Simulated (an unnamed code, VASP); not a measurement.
ZrO2: VASP beside the unnamed code

POSCAR

```
ZrO2
1.0
    3.6010285391      0.0000000000      0.0000000000
    0.0000000000      3.6010285391      0.0000000000
    0.0000000000      0.0000000000      5.3839746089
Zr O
2 4
Direct
    0.0000000000      0.0000000000      0.0000000000
    0.5000000000      0.5000000000      0.5000000000
    0.0000000000      0.5000000000      0.3120932454
    0.0000000000      0.5000000000      0.8120932454
    0.5000000000      0.0000000000      0.6879067546
    0.5000000000      0.0000000000      0.1879067546
```

Contents of INCAR.step1:

```
PREC     = Accurate       # precision mode
ENCUT    = 520            # plane-wave cutoff, eV
EDIFF    = 1E-5           # SCF threshold, eV
ISMEAR   = 0              # smearing method
SIGMA    = 0.01           # smearing width, eV
LREAL    = F              # projectors in reciprocal space
LASPH    = T              # aspherical terms in the spheres
NELM     = 120            # most SCF steps
ALGO     = Normal         # electronic algorithm
ISIF     = 2              # what is computed and relaxed
LWAVE    = T              # write WAVECAR
LCHARG   = F              # write CHGCAR
GGA      = PE             # functional
NBANDS   = 33             # bands
GGA_COMPAT= F            
KPAR     = 4
```

The input INCAR.step2:

```
PREC     = Accurate       # precision mode
ENCUT    = 520            # plane-wave cutoff, eV
EDIFF    = 1E-6           # SCF threshold, eV
ISMEAR   = 0              # smearing method
SIGMA    = 0.01           # smearing width, eV
LREAL    = F              # projectors in reciprocal space
LASPH    = T              # aspherical terms in the spheres
NELM     = 120            # most SCF steps
ALGO     = Normal         # electronic algorithm
ISIF     = 2              # what is computed and relaxed
LWAVE    = F              # write WAVECAR
LCHARG   = F              # write CHGCAR
GGA      = PE             # functional
LHFCALC  = T              # exact exchange
HFSCREEN = 0.2079         # screening, 1/A
PRECFOCK = Normal       
ISTART   = 1            
NBANDS   = 33             # bands
GGA_COMPAT= F            
KPAR     = 4
```

Contents of KPOINTS:

```
regular mesh
0
Gamma
  4 4 4
```

Input for the unnamed code:

```yaml
crystal:
  lattice:
    - [3.6010285391, 0.0, 0.0]
    - [0.0, 3.6010285391, 0.0]
    - [0.0, 0.0, 5.3839746089]
  atoms:
    - { symbol: Zr, position: [0.0, 0.0, 0.0] }
    - { symbol: Zr, position: [0.5, 0.5, 0.5] }
    - { symbol: O, position: [0.0, 0.5, 0.3120932454] }
    - { symbol: O, position: [0.0, 0.5, 0.8120932454] }
    - { symbol: O, position: [0.5, 0.0, 0.6879067546] }
    - { symbol: O, position: [0.5, 0.0, 0.1879067546] }
kpoints:
  mp_grid: { grid: [4, 4, 4] }
  band_path:
    path:
      - [0.0, 0.0, 0.0]
      - [0.0, 0.5, 0.0]
      - [0.5, 0.5, 0.0]
      - [0.0, 0.0, 0.5]
      - [0.0, 0.5, 0.5]
      - [0.5, 0.5, 0.5]
    npoints: 1
hamiltonian:
  xc: hse06
scf:
  occupations: { method: fixed }
  n_extra_bands: 5
output:
  forces: true
  stress: true
  eigenvalues: true
  write_density: true
  write_potential: true
  elf: true
  volumetric_format: npy
```

Change from the starting cell: uniaxial_z strain +3.0%.

Alike in both runs: task single point; functional HSE06; k mesh 4 × 4 × 4; no spin polarisation.

```csv
,VASP,unnamed code
version,VASP 6.6.1,unnamed code
potentials or method,"VASP PAW PBE potentials, release 64 (Zr_sv, O)","plane waves, PAW"
plane-wave cutoff (eV),520,420
occupations,"gaussian, width 0.01 eV",fixed
valence electrons in the cell,48,48
```

The unnamed code gave:

```
gap on the k mesh at the Fermi level (eV)                     : 5.77
pressure (GPa)                                                : -6.0
traceless stress, the component that is largest in VASP (GPa) : -3.82
rms of the force components (eV/Å)                            : 0.034
```

Estimate VASP's values.

gap on the k mesh at the Fermi level (eV): 5.76; pressure (GPa): -5.5; traceless stress, the component that is largest in VASP (GPa): -3.96; rms of the force components (eV/Å): 0.019.

Atom by atom the forces differ by 0.015 eV/Å (rms over components). The unnamed code's warnings: stress exchange threshold loose, stress scf threshold loose.

The k mesh is coarse, so the values compare programs but aren't converged.

Time and hardware:

- unnamed code: 33 s of wall time on 1 NVIDIA H100 GPU, with 2 threads of an AMD EPYC 7R13 (Zen 3).

Each time is that of a single run on a shared host, so it is rough. A time includes anything else that the run computed. The unnamed code was a development build.
